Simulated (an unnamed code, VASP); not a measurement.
## Al2N3: VASP beside the unnamed code

File POSCAR:

```
Al2N3
1.0
    3.2575853560      0.0000000000      0.0000000000
   -1.6287926780      2.8211516733      0.0000000000
    0.0000000000      0.0000000000     15.6989944885
Al N
4 6
Direct
    0.6666666667      0.3333333333      0.4313579985
    0.3333333333      0.6666666667      0.3002977925
    0.3333333333      0.6666666667      0.5686420015
    0.6666666667      0.3333333333      0.6997022075
    0.0000000000      0.0000000000      0.9649100697
    0.0000000000      0.0000000000      0.0350899303
    0.3333333333      0.6666666667      0.4326144177
    0.6666666667      0.3333333333      0.2942655959
    0.6666666667      0.3333333333      0.5673855823
    0.3333333333      0.6666666667      0.7057344041
```

INCAR.step1

```
SYSTEM = Al2N3
PREC = Accurate
ENCUT = 520
ISMEAR = 0
SIGMA = 0.02
LREAL = .FALSE.
LASPH = .TRUE.
NELM = 100
NBANDS = 32
GGA = PE
ALGO = Normal
EDIFF = 1E-4
LWAVE = .TRUE.
LCHARG = .FALSE.
```

Contents of INCAR.step2:

```
SYSTEM = Al2N3
PREC = Accurate
ENCUT = 520
EDIFF = 1E-6
ISMEAR = 0
SIGMA = 0.02
LREAL = .FALSE.
LASPH = .TRUE.
NELM = 100
ALGO = Normal
ISIF = 2
LWAVE = .FALSE.
LCHARG = .TRUE.
METAGGA = R2SCAN
LMIXTAU = .TRUE.
LELF = .TRUE.
LVHAR = .TRUE.
NBANDS = 32
ISTART = 1
```

The input KPOINTS:

```
Automatic mesh
0
G
  12 12 2
  0 0 0
```

Input for the unnamed code:

```yaml
crystal:
  lattice:
    - [3.257585356, 0.0, 0.0]
    - [-1.628792678, 2.8211516733, 0.0]
    - [0.0, 0.0, 15.6989944885]
  atoms:
    - { symbol: Al, position: [0.6666666667, 0.3333333333, 0.4313579985] }
    - { symbol: Al, position: [0.3333333333, 0.6666666667, 0.3002977925] }
    - { symbol: Al, position: [0.3333333333, 0.6666666667, 0.5686420015] }
    - { symbol: Al, position: [0.6666666667, 0.3333333333, 0.6997022075] }
    - { symbol: "N", position: [0.0, 0.0, 0.9649100697] }
    - { symbol: "N", position: [0.0, 0.0, 0.0350899303] }
    - { symbol: "N", position: [0.3333333333, 0.6666666667, 0.4326144177] }
    - { symbol: "N", position: [0.6666666667, 0.3333333333, 0.2942655959] }
    - { symbol: "N", position: [0.6666666667, 0.3333333333, 0.5673855823] }
    - { symbol: "N", position: [0.3333333333, 0.6666666667, 0.7057344041] }
basis:
  ecutwfc: 500
kpoints:
  mp_grid: { grid: [12, 12, 2] }
  band_path:
    path:
      - [[0.0, 0.0, 0.0], [0.5, 0.0, 0.0], [0.33333333, 0.33333333, 0.0], [0.0, 0.0, 0.0], [0.0, 0.0, 0.5], [0.5, 0.0, 0.5], [0.33333333, 0.33333333, 0.5], [0.0, 0.0, 0.5]]
      - [[0.5, 0.0, 0.5], [0.5, 0.0, 0.0]]
      - [[0.33333333, 0.33333333, 0.5], [0.33333333, 0.33333333, 0.0]]
    npoints: 14
hamiltonian:
  xc: r2scan
scf:
  occupations: { method: gaussian, width: 0.02 }
  n_extra_bands: 25
output:
  forces: true
  stress: true
  eigenvalues: true
  populations: true
  dos: { projected: true, de: 0.02, nscf_kmesh: { grid: [18, 18, 3] } }
  bader: true
  write_density: true
  write_potential: true
  elf: true
  volumetric_format: npy
```

Alike in both runs: task single point; functional r2SCAN; k mesh 12 × 12 × 2; occupations gaussian, width 0.02 eV; no spin polarisation.

```csv
,VASP,unnamed code
version,VASP 6.6.1,unnamed code
potentials or method,"VASP PAW PBE potentials, release 64 (Al, N)","scalar-relativistic, plane waves, PAW"
plane-wave cutoff (eV),520,500
valence electrons in the cell,42,42
```

|  | VASP | unnamed code | unnamed code less VASP |
| --- | --- | --- | --- |
| gap on the k mesh at the Fermi level (eV) | 2.23 | 2.24 | +0.011 |
| least direct gap on the mesh (eV) | 2.78 | 2.79 | +0.008 |
| pressure (GPa) | -3.0 | -3.5 | -0.49 |
| traceless stress, the component that is largest in VASP (GPa) | 1.40 | -0.23 | -1.636 |
| rms of the force components (eV/Å) | 0.231 | 0.324 | +0.0929 |

VASP's potentials were made for PBE, not for r2SCAN. Atom by atom the forces differ by 0.542 eV/Å (rms over components). One of these differences is far larger than is usual between the two programs; its cause wasn't traced. With one functional, cell and mesh, what is left measures potentials, basis and numerics.

Noted on VASP's run: the standard files for N, O and F lose accuracy on very short bonds.

Time and hardware:

|  | VASP | unnamed code |
| --- | --- | --- |
| wall time | not given | 7.1 min |
| run on | 1 core | 1 thread |
| processor | Intel Xeon 6975P-C (Granite Rapids) | Intel Xeon at 2.5 GHz (Skylake/Cascade Lake) |
| launch command | `mpirun -np 1 vasp_std > vasp.out` | `dft run input.yaml --threads 1 --pin off --max-ram 2560MiB --backend cpu --events-out ev --progress --plain --runs-dir out` |

Each time is that of a single run on a shared host, so it is rough. A time includes anything else that the run computed. The unnamed code was a development build. These times show the scale of the cost.
